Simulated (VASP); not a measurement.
A run of VASP 6.6.1 is set up as follows.

Contents of INCAR:

```
SYSTEM = GeCN2
  PREC = Accurate
  ENCUT = 520
  EDIFF = 1E-8
  ISMEAR = 0
  SIGMA = 0.01
  LREAL = .False.
  LASPH = .True.
  NELM = 120
  ALGO = Normal
  ISIF = 2
  LWAVE = .False.
  LCHARG = .False.
  GGA = PE
  LEPSILON = .True.
  GGA_COMPAT = .False.
```

KPOINTS

```
regular mesh
0
Gamma
  9 9 9
  0 0 0
```

The input POSCAR:

```
GeCN2
1.0
    1.7937903697      1.0356453528      4.9219572124
   -1.7937903697      1.0356453528      4.9219572124
    0.0000000000     -2.0712907056      4.9219572124
Ge N C
1 2 1
Direct
    0.0000000000      0.0000000000      0.0000000000
    0.5839044000      0.5839044000      0.5839044000
    0.4160956000      0.4160956000      0.4160956000
    0.5000000000      0.5000000000      0.5000000000
```

Potentials or basis: VASP PAW PBE potentials, release 64 (Ge_d, N, C).

The run is started by

```bash
$ cat potpaw_PBE.64/Ge_d/POTCAR potpaw_PBE.64/N/POTCAR potpaw_PBE.64/C/POTCAR > POTCAR
$ mpirun -np 1 vasp_std > vasp.out
```

(1) What does it give for the electronic dielectric tensor (diagonal)?

(2) Estimate the Born charges (mean of the diagonal).

(3) Estimate the band gap on the k mesh.

Results:

(1) 6.07, 6.07, 15.47.

(2) Ge +4.27; N -3.49; C +2.70 e.

(3) 1.12 eV (least direct gap 1.96 eV).

Timing: the VASP run behind this (4 atoms in its input) needed 46 min on one MPI rank of virtual AMD Turin. The host was shared with other jobs, which can slow a run.
